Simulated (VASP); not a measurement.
Sb:

```xyz
2
Lattice="2.1542 1.2437 3.7580 -2.1542 1.2437 3.7580 0.0000 -2.4875 3.7580" Properties=species:S:1:pos:R:3 pbc="T T T"
Sb    0.0000    0.0000    8.6416
Sb    0.0000    0.0000    2.6324
```

| Item | Value |
| --- | --- |
| Program | VASP 6.6.1 |
| Task | relaxation of cell and atoms |
| Functional | BLYP |
| Dispersion | D3(BJ) |
| Potentials or basis | VASP PAW PBE potentials, release 64 (Sb) |
| Cutoff | 600 eV |
| k mesh | 6 × 6 × 6 |
| Occupations | fermi-dirac, width 0.05 eV |
| Spin | non-collinear spin, zero start, spin-orbit coupling |
| Starting moments | [[0.0, 0.0, 0.0], [0.0, 0.0, 0.0]] μB |

At the start: pressure 1.1 GPa; volume 30.21 Å³/atom.

Question: Where does the relaxation end?

Answer: Over 6 steps the energy falls by 2.3 meV/atom and the volume is 30.75 Å³/atom (+1.8 %); space group R-3m (No. 166, to 0.1 Å) before and after; moment 0.00 μB per cell.

Step by step:
| step | energy change (eV) | largest force (eV/Å) | pressure (GPa) | volume (Å³) |
| --- | --- | --- | --- | --- |
| 1 | 0.0000 | 0.1281 | 1.14 | 60.41 |
| 2 | -0.0023 | 0.0836 | -0.78 | 62.32 |
| 3 | -0.0045 | 0.0004 | -0.02 | 61.52 |
| 4 | -0.0045 | 0.0020 | -0.04 | 61.54 |
| 5 | -0.0046 | 0.0010 | -0.04 | 61.52 |
| 6 | -0.0046 | 0.0054 | -0.03 | 61.50 |

Final structure:
```
Sb
1.0
     2.17204    1.25403    3.76295
    -2.17204    1.25403    3.76295
     0.00000   -2.50805    3.76295
Sb
2
Cartesian
  0.0000 0.0000 8.6492
  0.0000 0.0000 2.6397
```

Caveat: the dispersion term is far too large for a dense solid, which distorts pressure and volume; the PAW data sets were made with another functional, which shifts forces and pressure a little.

Time and hardware: the BLYP+D3(BJ) cell relaxation with spin-orbit coupling behind this (2 atoms in its input) took 6.3 min of wall time on one MPI rank of Intel Xeon Platinum 8259CL (Skylake/Cascade Lake). The command was `mpirun -np 1 vasp_ncl > vasp.out`. The host was shared, so the time is rough.
